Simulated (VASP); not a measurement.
Here is a VASP 6.6.1 calculation.

The input INCAR:

```
PREC = Accurate
ENCUT = 400
EDIFF = 1E-6
ISMEAR = 0
SIGMA = 0.05
LREAL = F
LASPH = T
NELM = 120
ALGO = Normal
ISIF = 2
LWAVE = F
LCHARG = F
GGA = CA
NBANDS = 71
GGA_COMPAT = F
NELMDL = -8
```

File KPOINTS:

```
Automatic mesh
0
Gamma
  2 2 1
```

Contents of POSCAR:

```
Mo5S8
1.0
    6.3600000000      0.0000000000      0.0000000000
   -3.1800000000      5.5079220000      0.0000000000
    0.0000000000      0.0000000000     14.1500000000
Mo S
5 8
Direct
   -0.0101276963     -0.0075994177      0.1819218375
   -0.0047532009      0.4921970573      0.1907233216
    0.4959334294      0.0079596262      0.1783662898
    0.5041784788      0.4945113602      0.1878542049
    0.6461656291      0.2410727676      0.3524125795
    0.3035079355      0.1499627264      0.2883192933
    0.3220372799      0.1704365094      0.0733901060
    0.3479666127      0.6849775650      0.2919148410
    0.3292878634      0.6563854753      0.0792983039
    0.9097687142      0.1404050384      0.3255886219
    0.8330472857      0.1689580935      0.0790870671
    0.8280245294      0.6400717004      0.3052313781
    0.8349091968      0.6550397773      0.0800264311
```

Potentials or basis: VASP PAW LDA potentials, release 64 (Mo_sv, S).

Command:

```console
$ cat potpaw_LDA.64/Mo_sv/POTCAR potpaw_LDA.64/S/POTCAR > POTCAR
$ mpirun -np 1 vasp_std > vasp.out
```

Task: Predict the largest force.

Result: 1.754 eV/Å.

Task: Estimate the band gap on the k mesh.

Result: 0.02 eV (least direct gap 0.17 eV).

Forces on the atoms (eV/Å):
```
Mo  -0.309  0.052  0.014
Mo  -0.061  0.045  0.140
Mo  -0.097 -0.063  0.113
Mo   0.063 -0.021 -0.204
Mo  -0.078  1.751  0.062
S   -0.061 -0.531  0.138
S    0.179 -0.118 -0.031
S   -0.033 -0.308 -0.141
S    0.167 -0.117  0.089
S    0.249 -0.672  0.215
S   -0.194 -0.006 -0.179
S    0.202  0.067 -0.017
S   -0.027 -0.080 -0.201
```

Caveat: the k points lie up to 0.57 Å⁻¹ apart.

The LDA single point behind this (13 atoms in its input) needed 6.2 min on one MPI rank of Intel Xeon 8259CL. The host was shared with other jobs, which can slow a run.
